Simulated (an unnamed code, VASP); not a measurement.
## B3N2 in VASP and in the unnamed code

The input INCAR:

```
ALGO = Normal
EDIFF = 1E-7
EDIFFG = -0.04
ENCUT = 1330
GGA = PE
GGA_COMPAT = False
IBRION = 2
ISIF = 3
ISMEAR = 0
LASPH = True
LCHARG = False
LREAL = False
LWAVE = False
NELM = 120
NELMIN = 4
NSW = 90
PREC = Accurate
SIGMA = 0.1
```

Contents of KPOINTS:

```
k-points
0
Gamma
  6 6 4
```

Contents of POSCAR:

```
B3N2
1.0
    3.5825574500      0.0000000000      0.0000000000
   -1.7912787300      3.1025857600      0.0000000000
    0.0000000000      0.0000000000      4.1200296700
B N
3 2
Direct
    0.5340607000      0.4659393000      0.9258215200
    0.5340607000      0.0681214000      0.9258215200
    0.9318786000      0.4659393000      0.9258215200
    0.3333333300      0.6666666700      0.2208499200
    0.0000000000      0.0000000000      0.7776070600
```

Input for the unnamed code:

```yaml
crystal:
  lattice:
    - [3.58255745, 0.0, 0.0]
    - [-1.79127873, 3.10258576, 0.0]
    - [0.0, 0.0, 4.12002967]
  atoms:
    - { symbol: B, position: [0.5340607, 0.4659393, 0.92582152] }
    - { symbol: B, position: [0.5340607, 0.0681214, 0.92582152] }
    - { symbol: B, position: [0.9318786, 0.4659393, 0.92582152] }
    - { symbol: "N", position: [0.33333333, 0.66666667, 0.22084992] }
    - { symbol: "N", position: [0.0, 0.0, 0.77760706] }
basis:
  ecutwfc: 420
kpoints:
  mp_grid: { grid: [6, 6, 4] }
hamiltonian:
  xc: pbe
scf:
  occupations: { method: gaussian, width: 0.1 }
  lower_state_search: "off"
output:
  forces: true
  stress: true
  eigenvalues: true
relax:
  adjacent_minimum: "off"
  f_tol: 0.04
  max_steps: 70
  cell: { stress_tol: 0.4 }
```

Alike in both runs: task relaxation of cell and atoms; functional PBE; k mesh 6 × 6 × 4; occupations gaussian, width 0.1 eV; no spin polarisation.

|  | VASP | unnamed code |
| --- | --- | --- |
| version | VASP 6.6.1 | unnamed code |
| potentials or method | VASP PAW PBE potentials, release 64 (B_h, N_h), cutoff 1330 eV | scalar-relativistic, plane waves, PAW |
| valence electrons in the cell | 19 | 19 |

The unnamed code gave:

```
gap on the k mesh at the Fermi level, each at its own relaxed structure (eV)  : none
relaxed volume (Å³/atom)                                                      : 10.52
relaxed length of the cell vector where the two differ most in proportion (Å) : 4.430
```

Task: What did VASP give for the same quantities?

Result: gap on the k mesh at the Fermi level, each at its own relaxed structure (eV): none; relaxed volume (Å³/atom): 10.76; relaxed length of the cell vector where the two differ most in proportion (Å): 4.838.

A gap of «none» marks a metal or a gap that the smearing closes. One of these differences is far larger than is usual between the two programs; its cause wasn't traced.

The k mesh is coarse, so the values compare programs but aren't converged. Noted on VASP's run: the volume moved by over 15 %.

Cost of the runs:

- unnamed code: 53 s of wall time on 1 thread of an Intel Xeon at 2.5 GHz (Skylake/Cascade Lake), started by `dft run input.yaml --threads 1 --pin off --max-ram 2560MiB --backend cpu --events-out ev --progress --plain --runs-dir out`.

Each run was timed once on a host shared with other jobs, which can slow it. The unnamed code's time covers its whole relaxation, of 11 steps. The unnamed code was a development build. These times show the scale of the cost.
